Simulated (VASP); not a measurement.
Set up this calculation in VASP 6.6.1, as the native input.

- Task: single point
- Functional: PBE
- Potentials or basis: VASP PAW PBE potentials, release 64 (Ga_d, N)
- Cutoff: 520 eV
- k mesh: 12 × 12 × 4
- Occupations: gaussian, width 0.01 eV
- Spin: no spin polarisation
- Dipole correction: no
- Further INCAR settings: ALGO = Normal; EDIFF = 1e-06; NBANDS = 46

The structure of GaN lies in POSCAR:

```
GaN
1.0
    3.1816940850      0.0000000000      0.0000000000
   -1.5908470425      2.7554279047      0.0000000000
    0.0000000000      0.0000000000     10.3772903077
Ga N
4 4
Direct
    0.0000000000      0.0000000000     -0.0003613151
    0.3333333333      0.6666666667      0.2499322523
    0.0000000000      0.0000000000      0.4996386849
    0.6666666667      0.3333333333      0.7499322523
    0.0000000000      0.0000000000      0.1876438561
    0.3333333333      0.6666666667      0.4377852066
    0.0000000000      0.0000000000      0.6876438561
    0.6666666667      0.3333333333      0.9377852066
```

These files were run (other wordings do the same):

INCAR

```
  PREC = Accurate
  ENCUT = 520
  EDIFF = 1E-6
  ISMEAR = 0
  SIGMA = 0.01
  LREAL = F
  LASPH = T
  NELM = 80
  ALGO = Normal
  ISIF = 2
  LWAVE = F
  LCHARG = F
  GGA = PE
  NBANDS = 46
```

KPOINTS

```
Automatic mesh
0
Gamma
  12 12 4
```

Potentials or basis: VASP PAW PBE potentials, release 64 (Ga_d, N).

Command:

```console
$ cat potpaw_PBE.64/Ga_d/POTCAR potpaw_PBE.64/N/POTCAR > POTCAR
$ mpirun -np 1 vasp_std > vasp.out
```

Results of the run:

| Quantity | Value |
| --- | --- |
| Pressure | 6.2 GPa |
| Largest force | 0.006 eV/Å |
| Band gap on the k mesh | 1.85 eV |

Caveat: the cell stands under pressure.

Wall time 6.7 min on 1 thread of Intel Xeon 8259CL (shared host), peak memory 0.31 GiB.
